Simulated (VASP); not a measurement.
Input of a VASP 6.6.1 run:

File INCAR:

```
SYSTEM = WO
PREC = Accurate
ENCUT = 520
EDIFF = 1E-7
ISMEAR = 0
SIGMA = 0.1
LREAL = .False.
LASPH = .True.
NELM = 150
ALGO = Normal
ISIF = 2
LWAVE = .False.
LCHARG = .False.
LMAXMIX = 4
LDAU = .True.
LDAUTYPE = 2
LDAUL = 2 -1
LDAUU = 6.2 0
LDAUJ = 0 0
LDAUPRINT = 1
GGA = PE
NBANDS = 17
```

Contents of KPOINTS:

```
Automatic mesh
0
Gamma
  14 14 14
  0 0 0
```

File POSCAR:

```
WO
1.0
    2.9278987875      0.0000000000      0.0000000000
    0.0000000000      2.9278987875      0.0000000000
    0.0000000000      0.0000000000      2.9278987875
W O
1 1
Direct
    0.0000000000      0.0000000000      0.0000000000
    0.5000000000      0.5000000000      0.5000000000
```

Potentials or basis: VASP PAW PBE potentials, release 64 (W_sv, O).

Run with:

```console
$ cat potpaw_PBE.64/W_sv/POTCAR potpaw_PBE.64/O/POTCAR > POTCAR
$ mpirun -np 1 vasp_std > vasp.out
```

(1) Predict the band gap on the k mesh.

(2) What does it give for the pressure?

## Answers

(1) zero (bands 10 and 11 overlap by 5.72 eV).

(2) -8.2 GPa.

Caveat: the cell stands under tension; spin-orbit coupling is left out, which moves the levels of the heavy elements; U without spin polarisation on a metal has little footing.

Cost: the PBE+U single point behind this (2 atoms in its input) took 58 s of wall time on one MPI rank of Intel Xeon Platinum 8259CL (Skylake/Cascade Lake). The host was shared, so the time is rough.
